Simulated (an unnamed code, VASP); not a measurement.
**One calculation of NbTe8Mo3, two programs**

The input INCAR:

```
ALGO = Normal ; EDIFF = 1E-7
EDIFFG = -0.04 ; ENCUT = 600
GGA = PE ; IBRION = 2
ISIF = 3 ; ISMEAR = 0
LASPH = T ; LCHARG = F
LREAL = F ; LWAVE = F
NELM = 80 ; NSW = 90
PREC = Accurate ; SIGMA = 0.1
```

KPOINTS

```
k-points
0
Gamma
  6 6 1
```

The input POSCAR:

```
NbTe8Mo3
1.0
    3.7346338900      0.0000000000      0.0000000000
   -1.8673169400      3.2342878200      0.0000000000
    0.0000000000      0.0000000000     28.7019658700
Nb Te Mo
1 8 3
Direct
    0.0000000000      0.0000000000      0.0000000000
    0.6666666700      0.3333333300      0.1864080600
    0.6666666700      0.3333333300      0.4364080600
    0.6666666700      0.3333333300      0.6864080600
    0.6666666700      0.3333333300      0.9364080600
    0.3333333300      0.6666666700      0.0635919400
    0.3333333300      0.6666666700      0.3135919400
    0.3333333300      0.6666666700      0.5635919400
    0.3333333300      0.6666666700      0.8135919400
    0.0000000000      0.0000000000      0.2500000000
    0.0000000000      0.0000000000      0.5000000000
    0.0000000000      0.0000000000      0.7500000000
```

Input for the unnamed code:

```yaml
crystal:
  lattice:
    - [3.73463389, 0.0, 0.0]
    - [-1.86731694, 3.23428782, 0.0]
    - [0.0, 0.0, 28.70196587]
  atoms:
    - { symbol: Nb, position: [0.0, 0.0, 0.0] }
    - { symbol: Te, position: [0.66666667, 0.33333333, 0.18640806] }
    - { symbol: Te, position: [0.66666667, 0.33333333, 0.43640806] }
    - { symbol: Te, position: [0.66666667, 0.33333333, 0.68640806] }
    - { symbol: Te, position: [0.66666667, 0.33333333, 0.93640806] }
    - { symbol: Te, position: [0.33333333, 0.66666667, 0.06359194] }
    - { symbol: Te, position: [0.33333333, 0.66666667, 0.31359194] }
    - { symbol: Te, position: [0.33333333, 0.66666667, 0.56359194] }
    - { symbol: Te, position: [0.33333333, 0.66666667, 0.81359194] }
    - { symbol: Mo, position: [0.0, 0.0, 0.25] }
    - { symbol: Mo, position: [0.0, 0.0, 0.5] }
    - { symbol: Mo, position: [0.0, 0.0, 0.75] }
basis:
  ecutwfc: 420
kpoints:
  mp_grid: { grid: [6, 6, 1] }
hamiltonian:
  xc: pbe
scf:
  occupations: { method: gaussian, width: 0.1 }
  lower_state_search: "off"
output:
  forces: true
  stress: true
  eigenvalues: true
relax:
  adjacent_minimum: "off"
  f_tol: 0.04
  max_steps: 70
  cell: { stress_tol: 0.4 }
```

Alike in both runs: task relaxation of cell and atoms; functional PBE; k mesh 6 × 6 × 1; occupations gaussian, width 0.1 eV; no spin polarisation.

|  | VASP | unnamed code |
| --- | --- | --- |
| version | VASP 6.6.1 | unnamed code |
| potentials or method | VASP PAW PBE potentials, release 64 (Nb_sv, Te, Mo_sv) | scalar-relativistic, plane waves, PAW |
| plane-wave cutoff (eV) | 600 | 420 |
| valence electrons in the cell | 103 | 183 |

The unnamed code gave:

```
gap on the k mesh at the Fermi level, each at its own relaxed structure (eV)  : none
relaxed volume (Å³/atom)                                                      : 27.83
relaxed length of the cell vector where the two differ most in proportion (Å) : 30.455
```

Question: Estimate VASP's values.

Answer: gap on the k mesh at the Fermi level, each at its own relaxed structure (eV): none; relaxed volume (Å³/atom): 27.86; relaxed length of the cell vector where the two differ most in proportion (Å): 30.595.

A gap of «none» marks a metal or a gap that the smearing closes. VASP's potentials hold 103 valence electrons a cell and the unnamed code's 183, so a difference there can come from the potentials and not from the codes.

Neither program's run includes spin-orbit coupling.

Time and hardware:

|  | unnamed code | VASP |
| --- | --- | --- |
| wall time | 48 s | not given |
| run on | 4 threads | 1 core |
| processor | Intel Xeon at 2.7 GHz | AMD EPYC 7R13 (Zen 3) |
| launch command | `dft run input.yaml --threads 4 --pin off --max-ram 8192MiB --backend cpu --events-out ev --progress --plain --runs-dir out` | `mpirun -np 1 vasp_std > vasp.out` |

Each run was timed once on a shared host, so it is rough. The unnamed code's time covers its whole relaxation, of 6 steps. The unnamed code was a development build.
